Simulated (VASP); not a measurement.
A run of VASP 6.6.1 is set up as follows.

File INCAR:

```
SYSTEM = TiSe2
  PREC = Accurate
  ENCUT = 400
  EDIFF = 1E-6
  ISMEAR = 0
  SIGMA = 0.001
  LREAL = .FALSE.
  LASPH = .TRUE.
  NELM = 120
  ALGO = Normal
  ISIF = 2
  LWAVE = .FALSE.
  LCHARG = .FALSE.
  LDIPOL = .TRUE.
  IDIPOL = 3
  DIPOL = 0.5 0.5 0.295
  GGA = PE
  NBANDS = 19
  GGA_COMPAT = .FALSE.
  NELMDL = -8
```

The input KPOINTS:

```
regular mesh
0
G
  6 6 1
  0 0 0
```

The input POSCAR:

```
TiSe2
1.0
    3.5564984822      0.0000000000      0.0000000000
   -1.7782492411      3.0800180341      0.0000000000
    0.0000000000      0.0000000000     30.4902849928
Ti Se
1 2
Direct
    0.0000000000      0.0000000000      0.2951759881
    0.3333333333      0.6666666667      0.3450125327
    0.6666666667      0.3333333333      0.2453394435
```

Potentials or basis: VASP PAW PBE potentials, release 64 (Ti_sv, Se).

Launch:

```console
$ cat potpaw_PBE.64/Ti_sv/POTCAR potpaw_PBE.64/Se/POTCAR > POTCAR
$ mpirun -np 1 vasp_std > vasp.out
```

(1) What does it give for the largest force?

(2) Predict the band gap on the k mesh.

Results:

(1) 0.293 eV/Å.

(2) zero (bands 12 and 13 overlap by 0.38 eV).

The PBE single point behind this (3 atoms in its input) needed 81 s on one MPI rank of Intel Xeon 8481C. The host was shared, so the time is rough.
